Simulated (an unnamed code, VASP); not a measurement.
Two plane-wave programs on InP

The input POSCAR:

```
InP
1.0
    0.0000000000      2.9305000000      2.9305000000
    2.9305000000      0.0000000000      2.9305000000
    2.9305000000      2.9305000000      0.0000000000
In P
1 1
Direct
    0.0000000000      0.0000000000      0.0000000000
    0.7500000000      0.7500000000      0.7500000000
```

Contents of INCAR.step1:

```
  PREC = Accurate
  ENCUT = 520
  EDIFF = 1E-5
  ISMEAR = -1
  SIGMA = 0.05
  LREAL = False
  LASPH = True
  NELM = 60
  ALGO = Normal
  ISIF = 2
  LWAVE = True
  GGA = PE
  NBANDS = 16
```

File INCAR.step2:

```
  PREC = Accurate
  ENCUT = 520
  EDIFF = 1E-6
  ISMEAR = -1
  SIGMA = 0.05
  LREAL = False
  LASPH = True
  NELM = 60
  ALGO = Normal
  ISIF = 2
  LWAVE = False
  LCHARG = True
  GGA = PE
  LHFCALC = True
  AEXX = 0.25
  PRECFOCK = Normal
  LELF = True
  LVHAR = True
  ISTART = 1
  NBANDS = 16
```

Contents of KPOINTS:

```
regular mesh
0
Gamma
  5 5 5
```

The input input.yaml:

```yaml
crystal:
  lattice:
    - [0.0, 2.9305, 2.9305]
    - [2.9305, 0.0, 2.9305]
    - [2.9305, 2.9305, 0.0]
  atoms:
    - { symbol: In, position: [0.0, 0.0, 0.0] }
    - { symbol: P, position: [0.75, 0.75, 0.75] }
hamiltonian:
  xc: pbe0
  pseudopotentials: { kind: paw }
kpoints:
  mp_grid: { grid: [5, 5, 5] }
  band_path:
    path:
      - [[0.0, 0.0, 0.0], [0.5, 0.0, 0.5], [0.5, 0.25, 0.75], [0.375, 0.375, 0.75], [0.0, 0.0, 0.0], [0.5, 0.5, 0.5], [0.625, 0.25, 0.625], [0.5, 0.25, 0.75], [0.5, 0.5, 0.5], [0.375, 0.375, 0.75]]
      - [[0.625, 0.25, 0.625], [0.5, 0.0, 0.5]]
    npoints: 4
scf:
  occupations: { method: fermi_dirac, width: 0.05 }
  n_extra_bands: 6
output:
  forces: true
  stress: true
  eigenvalues: true
  fatbands: false
```

Alike in both runs: functional PBE0; k mesh 5 × 5 × 5; occupations fermi-dirac, width 0.05 eV; no spin polarisation.

|  | VASP | unnamed code |
| --- | --- | --- |
| version | VASP 6.6.1 | unnamed code |
| potentials or method | VASP PAW PBE potentials, release 64 (In_d, P) | unnamed-code PAW |
| plane-wave cutoff (eV) | 520 | 420 |
| valence electrons in the cell | 18 | 18 |
| task | single point | band structure |

VASP gave:

```
gap on the k mesh at the Fermi level (eV) : 2.18
least direct gap on the mesh (eV)         : 2.18
pressure (GPa)                            : 1.1
```

**Question.** What did the unnamed code give for the same quantities?

**Answer.** gap on the k mesh at the Fermi level (eV): 2.15; least direct gap on the mesh (eV): 2.15; pressure (GPa): 1.3.

Run times:

|  | VASP | unnamed code |
| --- | --- | --- |
| wall time | not given | 208 s |
| run on | 1 core | 2 threads |
| processor | Intel Xeon 6975P-C (Granite Rapids) | Intel Xeon Platinum 8375C (Ice Lake) |
| launch command | `mpirun -np 1 vasp_std > vasp.out` | `dft run input.yaml --threads 2 --pin off --max-ram 5632MiB --backend cpu --events-out ev --progress --plain --runs-dir out` |

Each run was timed once on a host shared with other jobs, which can slow it. A time includes anything else that the run computed. The unnamed code was a development build. These times show the scale of the cost.
